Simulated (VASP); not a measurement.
# In (Fd-3m) in VASP: further runs

Runs on In. Level: PBE. Tasks: relaxation of cell and atoms.

Program: VASP 6.6.1. These are calculated values, not measurements. Logs are shortened: lines on timing, memory, paths and dates and some standing lists are left out, and cuts for length are marked.

**1. The cell of the first run**

The structure is cubic, space group Fd-3m (No. 227). The conventional cell has a = 4.600 Å, b = 4.600 Å, c = 4.600 Å, α = 90.00°, β = 90.00°, γ = 90.00°. Within 2.6 Å of In (site symmetry -43m) lie 4 In at 1.99 Å.

This isn't the form of In at room conditions, which is tetragonal.

**2. Relaxation of cell and atoms, PBE, target pressure 280 GPa, at which the enthalpy is minimised**

Contents of INCAR:

```
PREC = Accurate
ENCUT = 600
EDIFF = 1E-6
ISMEAR = -1
SIGMA = 0.05
LREAL = False
LASPH = True
NELM = 80
ALGO = Normal
ISIF = 3
LWAVE = False
LCHARG = False
GGA = PE
IBRION = 2
NSW = 60
EDIFFG = -0.005
PSTRESS = 2800.0
```

Contents of KPOINTS:

```
Automatic mesh
0
Gamma
  14 14 14
```

Contents of POSCAR:

```
In
1.0
    0.0000000000      2.2998265713      2.2998265713
    2.2998265713      0.0000000000      2.2998265713
    2.2998265713      2.2998265713      0.0000000000
In
2
Direct
   -0.1250000000     -0.1250000000     -0.1250000000
    0.1250000000      0.1250000000      0.1250000000
```

Potentials or basis: VASP PAW PBE potentials, release 64 (In_d).

The run is started by

```
> cat potpaw_PBE.64/In_d/POTCAR > POTCAR
> mpirun -np 1 vasp_std > vasp.out
```

OUTCAR:

```text
PREC = Accurate
   ENCUT = 600
   EDIFF = 1E-6
   ISMEAR = -1
   LREAL = False
   LASPH = True
   NELM = 80
   ISIF = 3
   GGA = PE
   IBRION = 2
   NSW = 60
   EDIFFG = -0.005
   PSTRESS = 2800.0

 ion  position               nearest neighbor table
   1  0.875  0.875  0.875-   2 1.99   2 1.99   2 1.99   2 1.99   2 3.81   2 3.81   2 3.81   2 3.81
                             2 3.81   2 3.81   2 3.81   2 3.81   2 3.81   2 3.81   2 3.81   2 3.81
   2  0.125  0.125  0.125-   1 1.99   1 1.99   1 1.99   1 1.99   1 3.81   1 3.81   1 3.81   1 3.81
                             1 3.81   1 3.81   1 3.81   1 3.81   1 3.81   1 3.81   1 3.81   1 3.81

 -----------------------------------------------------------------------------
|                                                                             |
|           W    W    AA    RRRRR   N    N  II  N    N   GGGG   !!!           |
|           W    W   A  A   R    R  NN   N  II  NN   N  G    G  !!!           |
|           W    W  A    A  R    R  N N  N  II  N N  N  G       !!!           |
|           W WW W  AAAAAA  RRRRR   N  N N  II  N  N N  G  GGG   !            |
|           WW  WW  A    A  R   R   N   NN  II  N   NN  G    G                |
|           W    W  A    A  R    R  N    N  II  N    N   GGGG   !!!           |
|                                                                             |
|     The distance between some ions is very small. Please check the          |
|     nearest-neighbor list in the OUTCAR file.                               |
|     I HOPE YOU KNOW WHAT YOU ARE DOING!                                     |
|                                                                             |
 -----------------------------------------------------------------------------

  LATTYP: Found a face centered cubic cell.
 ALAT       =     4.5996531426

  Lattice vectors:

 A1 = (   0.0000000000,   2.2998265713,   2.2998265713)
 A2 = (   2.2998265713,   0.0000000000,   2.2998265713)
 A3 = (   2.2998265713,   2.2998265713,   0.0000000000)

Analysis of symmetry for initial positions (statically):
=====================================================================
 Subroutine PRICEL returns:
 Original cell was already a primitive cell.

 Routine SETGRP: Setting up the symmetry group for a
 face centered cubic supercell.

 Subroutine GETGRP returns: Found 48 space group operations
 (whereof 12 operations were pure point group operations)
 out of a pool of 48 trial point group operations.

The static configuration has the point symmetry D_3d.
 The point group associated with its full space group is O_h .

Analysis of symmetry for dynamics (positions and initial velocities):
=====================================================================
 Subroutine PRICEL returns:
 Original cell was already a primitive cell.

 Routine SETGRP: Setting up the symmetry group for a
 face centered cubic supercell.

 Subroutine GETGRP returns: Found 48 space group operations
 (whereof 12 operations were pure point group operations)
 out of a pool of 48 trial point group operations.

The dynamic configuration has the point symmetry D_3d.
 The point group associated with its full space group is O_h .

 Subroutine INISYM returns: Found 48 space group operations
 (whereof 12 operations are pure point group operations),
 and found     1 'primitive' translations

----------------------------------------------------------------------------------------

                                     Primitive cell

  volume of cell :      24.3285

  direct lattice vectors                    reciprocal lattice vectors
     0.000000000  2.299826571  2.299826571    -0.217407698  0.217407698  0.217407698
     2.299826571  0.000000000  2.299826571     0.217407698 -0.217407698  0.217407698
     2.299826571  2.299826571  0.000000000     0.217407698  0.217407698 -0.217407698

  length of vectors
     3.252445928  3.252445928  3.252445928     0.376561178  0.376561178  0.376561178

  position of ions in fractional coordinates (direct lattice)
     0.875000000  0.875000000  0.875000000
     0.125000000  0.125000000  0.125000000

  ion indices of the primitive-cell ions
   primitive index   ion index
                 1           1
                 2           2

----------------------------------------------------------------------------------------

 KPOINTS: Automatic mesh

Automatic generation of k-mesh.
 Grid dimensions read from file:
 generate k-points for:   14   14   14

 Generating k-lattice:

  Cartesian coordinates                     Fractional coordinates (reciprocal lattice)
    -0.015529121  0.015529121  0.015529121     0.071428571  0.000000000  0.000000000
     0.015529121 -0.015529121  0.015529121     0.000000000  0.071428571  0.000000000
     0.015529121  0.015529121 -0.015529121     0.000000000  0.000000000  0.071428571

  Length of vectors
     0.026897227  0.026897227  0.026897227

  Shift w.r.t. Gamma in fractional coordinates (k-lattice)
     0.000000000  0.000000000  0.000000000

 Subroutine IBZKPT returns following result:
 ===========================================

 Found    104 irreducible k-points:

 Following reciprocal coordinates:
            Coordinates               Weight
  0.000000  0.000000  0.000000      1.000000
  0.071429  0.000000  0.000000      8.000000
  0.142857  0.000000  0.000000      8.000000
  0.214286  0.000000  0.000000      8.000000
  0.285714  0.000000  0.000000      8.000000
  0.357143  0.000000  0.000000      8.000000
[... 16 lines left out ...]
  0.214286  0.142857  0.000000     24.000000
  0.285714  0.142857  0.000000     24.000000
 [... further k-points ...]
   k-points           NKPTS =    104   k-points in BZ     NKDIM =    104   number of bands    NBANDS=     17
   number of dos      NEDOS =    301   number of ions     NIONS =      2
   total plane-waves  NPLWV =  21952
   dimension x,y,z NGX =    28 NGY =   28 NGZ =   28
   dimension x,y,z NGXF=    56 NGYF=   56 NGZF=   56
   ions per type =               2
   NGX,Y,Z   is equivalent  to a cutoff of  14.31, 14.31, 14.31 a.u.
   NGXF,Y,Z  is equivalent  to a cutoff of  28.62, 28.62, 28.62 a.u.
 SYSTEM =  unknown system
   PREC   = accura    normal or accurate (medium, high low for compatibility)
   ISTART =      0    job   : 0-new  1-cont  2-samecut
   ICHARG =      2    charge: 1-file 2-atom 10-const
   ISPIN  =      1    spin polarized calculation?
   LNONCOLLINEAR =      F non collinear calculations
   LSORBIT =      F    spin-orbit coupling
   LASPH  =      T    aspherical Exc in radial PAW
   ENCUT  =  600.0 eV  44.10 Ry    6.64 a.u.   6.50  6.50  6.50*2*pi/ulx,y,z
   NELM   =     80;   NELMIN=  2; NELMDL= -5     # of ELM steps
   EDIFF  = 0.1E-05   stopping-criterion for ELM
   LREAL  =      F    real-space projection
   EDIFFG = -.5E-02   stopping-criterion for IOM
   NSW    =     60    number of steps for IOM
   IBRION =      2    ionic relax: 0-MD 1-quasi-New 2-CG
   NFREE  =      1    steps in history (QN), initial steepest desc. (CG)
   ISIF   =      3    stress and relaxation
   ISYM   =      2    0-nonsym 1-usesym 2-fastsym
   POTIM  = 0.5000    time-step for ionic-motion
   TEBEG  =    0.0;   TEEND  =   0.0 temperature during run
   PSTRESS= 2800.0 pullay stress
   NELECT =      26.0000    total number of electrons
   NUPDOWN=      -1.0000    fix difference up-down
   EMIN   =  10.00;   EMAX   =-10.00  energy-range for DOS
   EFERMI =   0.00;   METHOD = LEGACY
   ISMEAR =    -1;   SIGMA  =   0.05  broadening in eV -4-tet -1-fermi 0-gaus
   EFERMI_NEDOS =   21; number of points for ismear=-14 and -15
   IALGO  =     38    algorithm
   IMIX   =      4    mixing-type and parameters
     AMIX     =   0.40;   BMIX     =  1.00
     AMIX_MAG =   1.60;   BMIX_MAG =  1.00
  volume/ion in A,a.u.               =      12.16        82.09
  Fermi-wavevector in a.u.,A,eV,Ry     =   1.673764  3.162955 38.116525  2.801486
  Thomas-Fermi vector in A             =   2.758678
   LORBIT       =      0    0 simple, 1 ext, 2 COOP (PROOUT), +10 PAW based schemes
   GGA     = PE    functional components
   LHFCALC =     F    Hartree Fock is set to
   AEXX    =    0.0000 exact exchange contribution
   IVDW    =     0    specifies the selected vdW correction
   LEPSILON=     F    determine dielectric tensor
   LRPA    =     F    only Hartree local field effects (RPA)
 conjugate gradient relaxation of ions
 non-spin polarized calculation
  energy-cutoff  :      600.00
  volume of cell :       24.33
 maximum number of plane-waves:       869
 NGX is ok and might be reduce to    28

--------------------------------------- Ionic step        1  -------------------------------------------

 number of electron      25.9999997 magnetization

 Free energy of the ion-electron system (eV)
  ---------------------------------------------------
  ext. energy  EPLUGINS =         0.00000000
  ---------------------------------------------------
  free energy    TOTEN  =        18.98360334 eV

  energy without entropy =       18.98832375  energy(sigma->0) =       18.98596354

------------------------ aborting loop because EDIFF is reached ----------------------------------------

  FORCE on cell =-STRESS in cart. coord.  units (eV):
  Direction    XX          YY          ZZ          XY          YZ          ZX
  --------------------------------------------------------------------------------------
  -------------------------------------------------------------------------------------
  Total       65.7288193     65.7288193     65.7288193     -0.0000000     -0.0000000     -0.0000000
  in kB     4328.6368831   4328.6368831   4328.6368831     -0.0000000     -0.0000000     -0.0000000
  external PRESSURE =    1528.6368831 kB  Pullay stress =    2800.0000000 kB
[... 25 lines left out ...]
--------------------------------------- Ionic step        2  -------------------------------------------

 number of electron      25.9999935 magnetization

 E-fermi :   2.3719     XC(G=0):  -7.5221

 val. band max:        2.3683693660   @ k =   0.4286   0.1429   0.0714
 cond. band min:       2.3764427990   @ k =  -0.2143   0.1429   0.0000
 fundamental gap:      0.0080734330
 Fermi energy:         2.3718809882

 k-point     1 :       0.0000    0.0000    0.0000
  band No.  band energies     occupation
      1     -12.1308      2.00000
      2     -12.1308      2.00000
      3     -12.1308      2.00000
      4     -12.0886      2.00000
      5     -12.0886      2.00000
      6     -11.8468      2.00000
[... 457 lines left out ...]
      4     -12.0564      2.00000
      5     -12.0304      2.00000
      6     -11.9218      2.00000
[... 9 lines left out ...]
     16       5.6907      0.00000
     17       7.3736      0.00000

 [... further k-points ...]

------------------------ aborting loop because EDIFF is reached ----------------------------------------

  FORCE on cell =-STRESS in cart. coord.  units (eV):
  Direction    XX          YY          ZZ          XY          YZ          ZX
  --------------------------------------------------------------------------------------
  -------------------------------------------------------------------------------------
  Total       -1.5001291     -1.5001291     -1.5001291      0.0000000     -0.0000000     -0.0000000
  in kB      -26.0275912    -26.0275912    -26.0275912      0.0000000     -0.0000000     -0.0000000
  external PRESSURE =   -2826.0275912 kB  Pullay stress =    2800.0000000 kB
[... 59 lines left out ...]
  energy  without entropy=        4.7948232557  energy(sigma->0) =        4.79221739

  enthalpy is  TOTEN    =        62.2100304068 eV   P V=       57.4204188818

[... ionic steps 4 to 13 ...]

--------------------------------------- Ionic step       14  -------------------------------------------

 number of electron      25.9999994 magnetization

------------------------ aborting loop because EDIFF is reached ----------------------------------------
[... 71 lines left out ...]
--------------------------------------- Ionic step       16  -------------------------------------------

 number of electron      25.9999994 magnetization

 Free energy of the ion-electron system (eV)
  ---------------------------------------------------
  ext. energy  EPLUGINS =         0.00000000
  ---------------------------------------------------
  free energy    TOTEN  =        11.46896004 eV

  energy without entropy =       11.47407231  energy(sigma->0) =       11.47151617

 E-fermi :  17.5575     XC(G=0): -13.4248

 val. band max:       17.5395961156   @ k =  -0.3571   0.2857   0.0714
 cond. band min:      17.5604056328   @ k =  -0.2857   0.1429   0.0000
 fundamental gap:      0.0208095172
 Fermi energy:        17.5575484932

 k-point     1 :       0.0000    0.0000    0.0000
  band No.  band energies     occupation
      1      -1.7992      2.00000
      2      -1.7992      2.00000
      3      -1.7796      2.00000
      4      -1.7796      2.00000
      5      -1.7796      2.00000
      6       1.1959      2.00000
[... 457 lines left out ...]
      4      -1.3477      2.00000
      5      -0.8035      2.00000
      6       0.1750      2.00000
[... 9 lines left out ...]
     16      25.2100      0.00000
     17      28.5069      0.00000

 [... further k-points ...]

------------------------ aborting loop because EDIFF is reached ----------------------------------------

  FORCE on cell =-STRESS in cart. coord.  units (eV):
  Direction    XX          YY          ZZ          XY          YZ          ZX
  --------------------------------------------------------------------------------------
  -------------------------------------------------------------------------------------
  Total       48.5251138     48.5251138     48.5251138      0.0000000      0.0000000      0.0000000
  in kB     2799.8109989   2799.8109989   2799.8109989      0.0000000      0.0000000      0.0000000
  external PRESSURE =      -0.1890011 kB  Pullay stress =    2800.0000000 kB
[... 21 lines left out ...]
  energy  without entropy=       11.4740723071  energy(sigma->0) =       11.47151617

  enthalpy is  TOTEN    =        59.9973495392 eV   P V=       48.5283895000

 reached required accuracy - stopping structural energy minimisation
```

Wall time 7 min (1 thread of Intel Xeon Platinum 8488C (Sapphire Rapids), shared host); peak memory 0.2 GiB.

What came out:

```yaml
Free_energy: 11.4690 eV
Relaxed_volume: 13.88 Å³/atom
Relaxed_cell: a = 3.399 Å, b = 3.399 Å, c = 3.399 Å, α = 60.00°, β = 60.00°, γ = 60.00°
Space_group_after_relaxing_to_0.1_Å: Fd-3m (No. 227)
Energy_change_on_relaxing_the_run_minimises_the_enthalpy: -3757.3 meV/atom
Ionic_steps: 16
Pressure_after_relaxing: 280.0 GPa
Band_gap_on_the_k_mesh: zero (bands 13 and 14 overlap by 11.42 eV)
```

The path:
| step | energy change (eV) | largest force (eV/Å) | pressure (GPa) | volume (Å³) |
| --- | --- | --- | --- | --- |
| 1 | 0.0000 | 0.0000 | 432.86 | 24.33 |
| 2 | -23.1959 | 0.0000 | -2.60 | 92.34 |
| 3 | -14.1940 | 0.0000 | 155.02 | 32.86 |
| 4 | -8.1977 | 0.0000 | 266.76 | 28.17 |
| 5 | -7.5755 | 0.0000 | 278.85 | 27.80 |
| 6 | -7.4487 | 0.0000 | 281.34 | 27.73 |
| 7 | -7.4553 | 0.0000 | 281.14 | 27.73 |
| 8 | -7.4752 | 0.0000 | 280.77 | 27.75 |
| 9 | -7.4754 | 0.0000 | 280.77 | 27.75 |
| 10 | -7.4759 | 0.0000 | 280.77 | 27.75 |
| 11 | -7.4770 | 0.0000 | 280.76 | 27.75 |
| 12 | -7.4792 | 0.0000 | 280.73 | 27.75 |
| 13 | -7.4837 | 0.0000 | 280.59 | 27.75 |
| 14 | -7.4925 | 0.0000 | 280.42 | 27.76 |
| 15 | -7.5101 | 0.0000 | 280.09 | 27.77 |
| 16 | -7.5146 | 0.0000 | 279.98 | 27.77 |

Final structure:
```yaml
crystal:
  lattice:
    - [0.00000, 2.40347, 2.40347]
    - [2.40347, 0.00000, 2.40347]
    - [2.40347, 2.40347, 0.00000]
  atoms:
    - { symbol: In, position: [0.87500, 0.87500, 0.87500] }
    - { symbol: In, position: [0.12500, 0.12500, 0.12500] }
```

Caveat: the cell is relaxed towards a set pressure, so the run minimises the enthalpy, not the energy; spin-orbit coupling is left out, which moves the levels of the heavy elements.

**3. Relaxation of cell and atoms, PBE, target pressure 280 GPa, at which the enthalpy is minimised**

This run uses another cell than the first one, of 13.85 Å³/atom.

Contents of INCAR:

```
SYSTEM = In
PREC = Accurate
ENCUT = 600
EDIFF = 1E-6
ISMEAR = -1
SIGMA = 0.05
LREAL = .False.
LASPH = .True.
NELM = 100
ALGO = Normal
ISIF = 3
LWAVE = .False.
LCHARG = .False.
GGA = PE
IBRION = 2
NSW = 32
EDIFFG = -0.005
PSTRESS = 2800.0
```

Contents of KPOINTS:

```
Automatic mesh
0
Gamma
  14 14 14
  0 0 0
```

Contents of POSCAR:

```
In
1.0
    0.0000000000      2.4016911998      2.4016911998
    2.4016911998      0.0000000000      2.4016911998
    2.4016911998      2.4016911998      0.0000000000
In
2
Direct
   -0.1250000000     -0.1250000000     -0.1250000000
    0.1250000000      0.1250000000      0.1250000000
```

Potentials or basis: VASP PAW PBE potentials, release 64 (In_d).

The run is started by

```
> cat potpaw_PBE.64/In_d/POTCAR > POTCAR
> mpirun -np 1 vasp_std > vasp.out
```

It took 2.4 min on 1 thread of Intel Xeon Platinum 8488C (Sapphire Rapids), shared host; peak memory 0.19 GiB.

Results (log left out):

```yaml
Free_energy: 11.4610 eV
Relaxed_volume: 13.89 Å³/atom
Relaxed_cell: a = 3.399 Å, b = 3.399 Å, c = 3.399 Å, α = 60.00°, β = 60.00°, γ = 60.00°
Space_group_after_relaxing_to_0.1_Å: Fd-3m (No. 227)
Energy_change_on_relaxing_the_run_minimises_the_enthalpy: -57.1 meV/atom
Ionic_steps: 3
Pressure_after_relaxing: 280.0 GPa
Band_gap_on_the_k_mesh: zero (bands 13 and 14 overlap by 11.42 eV)
```

Step by step:
```tsv
step	energy change (eV)	largest force (eV/Å)	pressure (GPa)	volume (Å³)
1	0.0000	0.0000	282.21	27.71
2	-1.2985	0.0000	256.87	28.48
3	-0.1142	0.0000	280.00	27.77
```

Final structure:
```
In
1.0
     0.00000    2.40357    2.40357
     2.40357    0.00000    2.40357
     2.40357    2.40357    0.00000
In
2
Direct
  0.87500 0.87500 0.87500
  0.12500 0.12500 0.12500
```

Levels at points of the mesh, in eV from the Fermi level:
| k point | band 10 | band 11 | band 12 | band 13 | band 14 | band 15 | band 16 | band 17 |
| --- | --- | --- | --- | --- | --- | --- | --- | --- |
| (0.00, 0.00, 0.00) | -15.22 | -15.22 | 7.32 | 7.32 | 7.32 | 7.47 | 7.47 | 7.47 |
| (0.50, 0.00, 0.00) | -15.31 | -9.06 | -8.86 | 2.93 | 2.93 | 6.12 | 8.17 | 8.17 |
| (0.50, 0.50, 0.00) | -15.09 | -7.15 | -7.15 | -2.09 | -2.09 | 4.23 | 4.23 | 18.48 |

Caveat: the cell is relaxed towards a set pressure, so the run minimises the enthalpy, not the energy; spin-orbit coupling is left out, which moves the levels of the heavy elements.

The gap in the log of VASP goes by the Fermi energy; the results here count the filled bands.